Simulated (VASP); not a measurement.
Write the native input for VASP 6.6.1 that does the following.

```yaml
Task: single point
Functional: PBE
Dispersion: D3(BJ)
Potentials_or_basis: VASP PAW PBE potentials, release 64 (O, H, C)
Cutoff: 520 eV
k_mesh: 1 × 1 × 1
Occupations: fermi-dirac, width 0.02 eV
Spin: no spin polarisation
Dipole_correction: no
Further_INCAR_settings: LREAL = Auto; ALGO = Normal; EDIFF = 1e-06; NBANDS = 69
```

The structure of H22CO11 lies in POSCAR:

```
H22CO11
1.0
    7.1203670000      0.0000000000      0.0000000000
    0.0000000000      7.1203670000      0.0000000000
    0.0000000000      0.0000000000      7.1203670000
O H C
11 22 1
Direct
    0.4106529902      0.2230783891      0.4678691421
    0.1192775597      0.4429968287      0.3090290149
    0.4813515933      1.0790595485      0.9461731397
    0.8699832467      0.7287124386      0.9441648162
    0.6064013273      0.5113079143      0.2526836047
    0.3840672819      0.3823257987      0.7978802216
    0.2628375756      0.9313845761      0.3082846713
    0.7349340280      0.9193627239      0.6510619467
    0.7149912357      0.9380134479      0.2699860836
    0.2877941544      0.7779936062      0.7882880194
    0.0023172963      0.2744240571      0.6942198345
    0.3156017099      0.2456895831      0.5614738678
    0.4026899175      0.1052473840      0.4117203509
    0.0246335617      0.4061026630      0.2193707150
    0.1936136157      0.3350248660      0.3374404718
    0.4469151660      1.0946626768      1.0822616306
    0.4278290712      1.2022835340      0.8810220035
    0.7874734547      0.8054641004      0.8543379857
    0.9930246573      0.7553121911      0.8985211015
    0.4794275351      0.4874467847      0.2979059928
    0.6313719504      0.5980590607      0.3617510165
    0.2528942679      0.3633520576      0.8147754182
    0.3815533666      0.4753266229      0.8984649246
    0.3234664730      0.8373585238      0.2231907428
    0.1268895269      0.9207671459      0.2542565573
    0.8305892098      0.9966059334      0.6921553341
    0.7335436502      0.9416368566      0.5093557678
    0.6585334717      1.0507323569      0.2023491205
    0.7565199940      0.8597730988      0.1666065808
    0.3956537634      0.8773002852      0.8054921888
    0.2793395340      0.7683592714      0.6559352910
   -0.1067220271      0.4772928137      0.5317562985
   -0.2319964687      0.4198940869      0.7544835821
   -0.1147974536      0.3956537634      0.6537865253
```

The input as run:

INCAR

```
ALGO     = Normal         # electronic algorithm
EDIFF    = 1E-6           # SCF threshold, eV
ENCUT    = 520            # plane-wave cutoff, eV
GGA      = PE             # functional
GGA_COMPAT= False        
ISIF     = 2              # what is computed and relaxed
ISMEAR   = -1             # smearing method
IVDW     = 12             # dispersion correction
LASPH    = True           # aspherical terms in the spheres
LCHARG   = False          # write CHGCAR
LREAL    = Auto         
LWAVE    = False          # write WAVECAR
NBANDS   = 69             # bands
NELM     = 120            # most SCF steps
PREC     = Accurate       # precision mode
SIGMA    = 0.02           # smearing width, eV
```

KPOINTS

```
k-points
0
Gamma
  1 1 1
```

Potentials or basis: VASP PAW PBE potentials, release 64 (O, H, C).

Launch:

```console
$ cat potpaw_PBE.64/O/POTCAR potpaw_PBE.64/H/POTCAR potpaw_PBE.64/C/POTCAR > POTCAR
$ mpirun -np 1 vasp_gam > vasp.out
```

It gave:

* Pressure: 0.6 GPa
* Largest force: 3.567 eV/Å
* Band gap on the k mesh: 3.53 eV
* Dispersion energy per atom: -0.034 eV

Caveat: the k points lie up to 0.88 Å⁻¹ apart.

Run time: 71 s on 1 thread of Intel Xeon 8259CL (shared host), peak memory 0.35 GiB.
